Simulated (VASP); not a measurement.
# Fe (P6_3/mmc) in VASP: density of states with LDA

Aim: the density of states of Fe with LDA.

All numbers are computed with VASP 6.6.1; they aren't measurements. Logs are shortened: lines on timing, memory, paths and dates and some standing lists are left out, and cuts for length are marked.

## (1) The cell of the first run

The structure is hexagonal, space group P6_3/mmc (No. 194). The conventional cell has a = 2.434 Å, b = 2.434 Å, c = 3.842 Å, α = 90.00°, β = 90.00°, γ = 120.00°. Within 3.1 Å of Fe (site symmetry -6m2) lie 12 Fe at 2.38 to 2.43 Å.

## (2) Density of states, LDA

Contents of POSCAR:

```
Fe
1.0
    2.4341575853      0.0000000000      0.0000000000
   -1.2170787927      2.1080423057      0.0000000000
    0.0000000000      0.0000000000      3.8419344700
Fe
2
Direct
    0.3333333300      0.6666666700      0.2500000000
    0.6666666700      0.3333333300      0.7500000000
```

Contents of INCAR.step1:

```
SYSTEM = Fe
PREC = Accurate ; ENCUT = 520
EDIFF = 1E-6 ; ISMEAR = 0
SIGMA = 0.05 ; LREAL = .FALSE.
LASPH = .TRUE. ; NELM = 60
ALGO = Fast ; ISIF = 2
LWAVE = .FALSE. ; LCHARG = .TRUE.
LMAXMIX = 4 ; NBANDS = 15
```

Contents of KPOINTS.step1:

```
regular mesh
0
G
  15 15 10
  0 0 0
```

Contents of INCAR.step2:

```
SYSTEM = Fe
PREC = Accurate ; ENCUT = 520
EDIFF = 1E-6 ; ISMEAR = -5
SIGMA = 0.05 ; LREAL = .FALSE.
LASPH = .TRUE. ; NELM = 60
ALGO = Fast ; ISIF = 2
LWAVE = .FALSE. ; LCHARG = .FALSE.
LMAXMIX = 4 ; LORBIT = 11
NBANDS = 15 ; NEDOS = 2001
ICHARG = 11
```

Contents of KPOINTS.step2:

```
regular mesh
0
G
  23 23 15
  0 0 0
```

Potentials or basis: VASP PAW LDA potentials, release 64 (Fe).

Started as:

```
$ cat potpaw_LDA.64/Fe/POTCAR > POTCAR
$ cp INCAR.step1 INCAR
$ cp KPOINTS.step1 KPOINTS
$ mpirun -np 1 vasp_std > vasp.out
$ cp INCAR.step2 INCAR
$ cp KPOINTS.step2 KPOINTS
$ mpirun -np 1 vasp_std > vasp.out
```

OUTCAR:

```text
SYSTEM = Fe
   PREC = Accurate
   ENCUT = 520
   EDIFF = 1E-6
   ISMEAR = -5
   LREAL = .FALSE.
   LASPH = .TRUE.
   NELM = 60
   ISIF = 2
   LORBIT = 11
   ICHARG = 11

 ion  position               nearest neighbor table
   1  0.333  0.667  0.250-   2 2.38   2 2.38   2 2.38   2 2.38   2 2.38   2 2.38
   2  0.667  0.333  0.750-   1 2.38   1 2.38   1 2.38   1 2.38   1 2.38   1 2.38

  LATTYP: Found a hexagonal cell.
 ALAT       =     2.4341575853
 C/A-ratio  =     1.5783425417

  Lattice vectors:

 A1 = (   2.4341575853,   0.0000000000,   0.0000000000)
 A2 = (  -1.2170787927,   2.1080423057,   0.0000000000)
 A3 = (   0.0000000000,   0.0000000000,   3.8419344700)

Analysis of symmetry for initial positions (statically):
=====================================================================
 Subroutine PRICEL returns:
 Original cell was already a primitive cell.

 Routine SETGRP: Setting up the symmetry group for a
 hexagonal supercell.

 Subroutine GETGRP returns: Found 24 space group operations
 (whereof 12 operations were pure point group operations)
 out of a pool of 24 trial point group operations.

The static configuration has the point symmetry D_3d.
 The point group associated with its full space group is D_6h.

Analysis of symmetry for dynamics (positions and initial velocities):
=====================================================================
 Subroutine PRICEL returns:
 Original cell was already a primitive cell.

 Routine SETGRP: Setting up the symmetry group for a
 hexagonal supercell.

 Subroutine GETGRP returns: Found 24 space group operations
 (whereof 12 operations were pure point group operations)
 out of a pool of 24 trial point group operations.

The dynamic configuration has the point symmetry D_3d.
 The point group associated with its full space group is D_6h.

 Subroutine INISYM returns: Found 24 space group operations
 (whereof 12 operations are pure point group operations),
 and found     1 'primitive' translations

----------------------------------------------------------------------------------------

                                     Primitive cell

  volume of cell :      19.7141

  direct lattice vectors                    reciprocal lattice vectors
     2.434157585  0.000000000  0.000000000     0.410819746  0.237186891  0.000000000
    -1.217078793  2.108042306  0.000000000     0.000000000  0.474373781  0.000000000
     0.000000000  0.000000000  3.841934470     0.000000000  0.000000000  0.260285543

  length of vectors
     2.434157585  2.434157585  3.841934470     0.474373781  0.474373781  0.260285543

  position of ions in fractional coordinates (direct lattice)
     0.333333330  0.666666670  0.250000000
     0.666666670  0.333333330  0.750000000

  ion indices of the primitive-cell ions
   primitive index   ion index
                 1           1
                 2           2

----------------------------------------------------------------------------------------

 KPOINTS: regular mesh

Automatic generation of k-mesh.
 Grid dimensions read from file:
 generate k-points for:   23   23   15

 Generating k-lattice:

  Cartesian coordinates                     Fractional coordinates (reciprocal lattice)
     0.017861728  0.010312474  0.000000000     0.043478261  0.000000000  0.000000000
     0.000000000  0.020624947  0.000000000     0.000000000  0.043478261  0.000000000
     0.000000000  0.000000000  0.017352370     0.000000000  0.000000000  0.066666667

  Length of vectors
     0.020624947  0.020624947  0.017352370

  Shift w.r.t. Gamma in fractional coordinates (k-lattice)
     0.000000000  0.000000000  0.000000000

 TETIRR: Found   7843 inequivalent tetrahedra from    47610

 Subroutine IBZKPT returns following result:
 ===========================================

 Found    448 irreducible k-points:

 Following reciprocal coordinates:
            Coordinates               Weight
  0.000000  0.000000  0.000000      1.000000
  0.043478  0.000000  0.000000      6.000000
  0.086957  0.000000  0.000000      6.000000
  0.130435  0.000000  0.000000      6.000000
  0.173913  0.000000  0.000000      6.000000
  0.217391  0.000000  0.000000      6.000000
[... 16 lines left out ...]
  0.478261  0.043478  0.000000      6.000000
  0.086957  0.086957  0.000000      6.000000
 [... further k-points ...]
   k-points           NKPTS =    448   k-points in BZ     NKDIM =    448   number of bands    NBANDS=     15
   number of dos      NEDOS =   2001   number of ions     NIONS =      2
   total plane-waves  NPLWV =   9720
   dimension x,y,z NGX =    18 NGY =   18 NGZ =   30
   dimension x,y,z NGXF=    36 NGYF=   36 NGZF=   60
   ions per type =               2
   NGX,Y,Z   is equivalent  to a cutoff of  12.29, 12.29, 12.98 a.u.
   NGXF,Y,Z  is equivalent  to a cutoff of  24.59, 24.59, 25.96 a.u.
 SYSTEM =  Fe
   PREC   = accura    normal or accurate (medium, high low for compatibility)
   ISTART =      0    job   : 0-new  1-cont  2-samecut
   ICHARG =     11    charge: 1-file 2-atom 10-const
   ISPIN  =      1    spin polarized calculation?
   LNONCOLLINEAR =      F non collinear calculations
   LSORBIT =      F    spin-orbit coupling
   LASPH  =      T    aspherical Exc in radial PAW
   ENCUT  =  520.0 eV  38.22 Ry    6.18 a.u.   4.53  4.53  7.14*2*pi/ulx,y,z
   NELM   =     60;   NELMIN=  2; NELMDL=  0     # of ELM steps
   EDIFF  = 0.1E-05   stopping-criterion for ELM
   LREAL  =      F    real-space projection
   EDIFFG = 0.1E-04   stopping-criterion for IOM
   NSW    =      0    number of steps for IOM
   IBRION =     -1    ionic relax: 0-MD 1-quasi-New 2-CG
   NFREE  =      0    steps in history (QN), initial steepest desc. (CG)
   ISIF   =      2    stress and relaxation
   ISYM   =      2    0-nonsym 1-usesym 2-fastsym
   POTIM  = 0.5000    time-step for ionic-motion
   TEBEG  =    0.0;   TEEND  =   0.0 temperature during run
   PSTRESS=    0.0 pullay stress
   NELECT =      16.0000    total number of electrons
   NUPDOWN=      -1.0000    fix difference up-down
   EMIN   =  10.00;   EMAX   =-10.00  energy-range for DOS
   EFERMI =   0.00;   METHOD = LEGACY
   ISMEAR =    -5;   SIGMA  =   0.05  broadening in eV -4-tet -1-fermi 0-gaus
   EFERMI_NEDOS =   21; number of points for ismear=-14 and -15
   IALGO  =     68    algorithm
   IMIX   =      4    mixing-type and parameters
     AMIX     =   0.40;   BMIX     =  1.00
     AMIX_MAG =   1.60;   BMIX_MAG =  1.00
  volume/ion in A,a.u.               =       9.86        66.52
  Fermi-wavevector in a.u.,A,eV,Ry     =   1.527058  2.885721 31.727505  2.331906
  Thomas-Fermi vector in A             =   2.635006
   LORBIT       =     11    0 simple, 1 ext, 2 COOP (PROOUT), +10 PAW based schemes
   GGA     = CA    functional components
   LHFCALC =     F    Hartree Fock is set to
   AEXX    =    0.0000 exact exchange contribution
   IVDW    =     0    specifies the selected vdW correction
   LEPSILON=     F    determine dielectric tensor
   LRPA    =     F    only Hartree local field effects (RPA)
 non-spin polarized calculation
 RMM-DIIS sequential band-by-band and
 Fermi weights with tetrahedron method with Bloechl corrections
  energy-cutoff  :      520.00
  volume of cell :       19.71
 maximum number of plane-waves:       548
 NGX is ok and might be reduce to    18

 number of electron      16.0000009 magnetization

 Free energy of the ion-electron system (eV)
  ---------------------------------------------------
  ext. energy  EPLUGINS =         0.00000000
  ---------------------------------------------------
  free energy    TOTEN  =       -18.80168340 eV

  energy without entropy =      -18.80168340  energy(sigma->0) =      -18.80168340

 E-fermi :   7.1533     XC(G=0): -14.2671

 val. band max:        7.2209581932   @ k =   0.4348   0.0435   0.2667
 cond. band min:       7.1472347550   @ k =   0.1739   0.0870   0.3333
 fundamental gap:     -0.0737234381
 Fermi energy:         7.1532929390

 k-point     1 :       0.0000    0.0000    0.0000
  band No.  band energies     occupation
      1      -1.9047      2.00000
      2       2.0069      2.00000
      3       5.4020      2.00000
      4       5.4020      2.00000
      5       5.5466      2.00000
      6       5.8973      2.00000
      7       5.8973      2.00000
      8       6.2509      2.00000
      9       6.2509      2.00000
     10       7.7927     -0.81501
     11       7.9053      0.00000
     12       7.9053      0.00000
     13      16.3062      0.00000
     14      29.3954      0.00000
     15      33.1485      0.00000

 k-point     2 :       0.0435    0.0000    0.0000
  band No.  band energies     occupation
      1      -1.8323      2.00000
      2       2.0549      2.00000
      3       5.2767      2.00000
      4       5.4438      2.00000
      5       5.6558      2.00000
      6       5.8754      2.00000
      7       5.9339      2.00000
      8       6.2049      2.00000
      9       6.2214      2.00000
     10       7.1073      1.63747
     11       7.9199      0.00000
     12       8.6765      0.00000
     13      16.3091      0.00000
     14      29.1419      0.00000
     15      32.0285      0.00000
[... 365 lines left out ...]
      3       2.8082      2.00000
      4       5.0064      2.00000
      5       5.0680      2.00000
      6       5.5551      2.00000
      7       6.0402      2.00000
      8       8.0209      0.00000
      9       8.2133      0.00000
     10       8.2846      0.00000
     11      10.0416      0.00000
     12      12.2406      0.00000
     13      18.8395      0.00000
     14      19.5310      0.00000
     15      21.9599      0.00000

 k-point    24 :       0.0870    0.0870    0.0000
  band No.  band energies     occupation
      1      -1.0621      2.00000
      2       2.5192      2.00000
      3       4.7259      2.00000
      4       5.2693      2.00000
      5       5.6747      2.00000
      6       5.8424      2.00000
      7       5.9061      2.00000
      8       6.0337      2.00000
      9       6.3314      2.00000
     10       6.3678      2.00000
     11       8.0288      0.00000
     12      10.9571      0.00000
     13      16.3571      0.00000
     14      26.3032      0.00000
     15      27.5059      0.00000

 [... further k-points ...]
[... 5 lines left out ...]
  --------------------------------------------------------------------------------------
  -------------------------------------------------------------------------------------
  Total       -1.5750888     -1.5750888     -1.6255082      0.0000000     -0.0000000      0.0000000
  in kB     -128.0081587   -128.0081587   -132.1057653      0.0000000     -0.0000000      0.0000000
  external PRESSURE =    -129.3740276 kB  Pullay stress =       0.0000000 kB

 VOLUME and BASIS-vectors are now :
 -----------------------------------------------------------------------------
  energy-cutoff  :      520.00
  volume of cell :       19.71
      direct lattice vectors                 reciprocal lattice vectors
     2.434157585  0.000000000  0.000000000     0.410819746  0.237186891  0.000000000
    -1.217078793  2.108042306  0.000000000     0.000000000  0.474373781  0.000000000
     0.000000000  0.000000000  3.841934470     0.000000000  0.000000000  0.260285543

 POSITION                                       TOTAL-FORCE (eV/Angst)
 -----------------------------------------------------------------------------------
     -0.00000      1.40536      0.96048        -0.000000     -0.000000      0.000000
      1.21708      0.70268      2.88145         0.000000      0.000000      0.000000
 -----------------------------------------------------------------------------------
    total drift:                                0.000000     -0.000000     -0.000000

  FREE ENERGIE OF THE ION-ELECTRON SYSTEM (eV)
  ---------------------------------------------------
  free  energy   TOTEN  =       -18.8016833969 eV

  energy  without entropy=      -18.8016833969  energy(sigma->0) =      -18.80168340

 total charge

# of ion       s       p       d       tot
------------------------------------------
    1        0.553   0.668   6.383   7.605
    2        0.553   0.668   6.383   7.605
--------------------------------------------------
tot          1.107   1.337  12.767  15.210
```

Run time: 52 s. Hardware: 1 thread of Intel Xeon 6975P-C (Granite Rapids), shared host; peak memory 0.23 GiB.

What came out:

```yaml
Valence_electrons_inside_the_program's_atomic_spheres: Fe 7.61
```

Caveat: the run has no spin polarisation; tetrahedron occupations give inexact forces and stress in metals. Spin polarisation is off, so any magnetic state and its effect on volume and gap are missing.
